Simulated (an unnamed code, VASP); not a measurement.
LuTi3F: VASP beside the unnamed code

File INCAR:

```
PREC = Accurate ; ENCUT = 520
EDIFF = 1E-7 ; ISMEAR = 0
SIGMA = 0.1 ; LREAL = F
LASPH = T ; NELM = 150
ALGO = Normal ; ISIF = 2
LWAVE = F ; LCHARG = F
ISPIN = 2 ; MAGMOM = 0 1 1 1 0
LORBIT = 11 ; LMAXMIX = 4
GGA = PE ; NBANDS = 46
```

Contents of KPOINTS:

```
Automatic mesh
0
Gamma
  4 4 4
```

Contents of POSCAR:

```
LuTi3F
1.0
    4.4514206100      0.0000000000      0.0000000000
    0.0000000000      4.4514206100      0.0000000000
    0.0000000000      0.0000000000      4.4514206100
Lu Ti F
1 3 1
Direct
    0.5000000000      0.5000000000      0.5000000000
    0.5000000000      0.0000000000      0.0000000000
    0.0000000000      0.5000000000      0.0000000000
    0.0000000000      0.0000000000      0.5000000000
    0.0000000000      0.0000000000      0.0000000000
```

Input for the unnamed code:

```yaml
crystal:
  lattice:
    - [4.45142061, 0.0, 0.0]
    - [0.0, 4.45142061, 0.0]
    - [0.0, 0.0, 4.45142061]
  atoms:
    - { symbol: Lu, position: [0.5, 0.5, 0.5] }
    - { symbol: Ti, position: [0.5, 0.0, 0.0], spin: 1.0 }
    - { symbol: Ti, position: [0.0, 0.5, 0.0], spin: 1.0 }
    - { symbol: Ti, position: [0.0, 0.0, 0.5], spin: 1.0 }
    - { symbol: F, position: [0.0, 0.0, 0.0] }
basis:
  ecutwfc: 420
kpoints:
  mp_grid: { grid: [4, 4, 4] }
hamiltonian:
  xc: pbe
scf:
  occupations: { method: gaussian, width: 0.1 }
  lower_state_search: "off"
output:
  forces: true
  stress: true
  eigenvalues: true
  populations: true
magnetization:
  spin_polarized: true
```

Alike in both runs: task single point; functional PBE; k mesh 4 × 4 × 4; occupations gaussian, width 0.1 eV; collinear spin.

```csv
,VASP,unnamed code
version,VASP 6.6.1,unnamed code
potentials or method,"VASP PAW PBE potentials, release 64 (Lu, Ti_sv, F)","scalar-relativistic, plane waves, PAW"
plane-wave cutoff (eV),520,420
valence electrons in the cell,68,68
```

|  | VASP | unnamed code | unnamed code less VASP |
| --- | --- | --- | --- |
| gap on the k mesh at the Fermi level (eV) | none | none | - |
| pressure (GPa) | -2.5 | -2.6 | -0.10 |
| net moment per atom (μB) | 0.00 | 0.00 | 0.000 |

A gap of «none» marks a metal or a gap that the smearing closes. The unnamed code's warnings: seeded moment not kept.

Spin-orbit coupling is off throughout.

Run times:

|  | VASP | unnamed code |
| --- | --- | --- |
| wall time | not given | 15 s |
| run on | 1 core | 1 thread |
| processor | Intel Xeon Platinum 8259CL (Skylake/Cascade Lake) | Intel Xeon Platinum 8375C (Ice Lake) |
| launch command | `mpirun -np 1 vasp_std > vasp.out` | `dft run input.yaml --threads 1 --pin off --max-ram 2560MiB --backend cpu --events-out ev --progress --plain --runs-dir out` |

Each time is that of a single run on a host shared with other jobs, which can slow it. A run may also have computed things that aren't shown. The unnamed code was a development build.
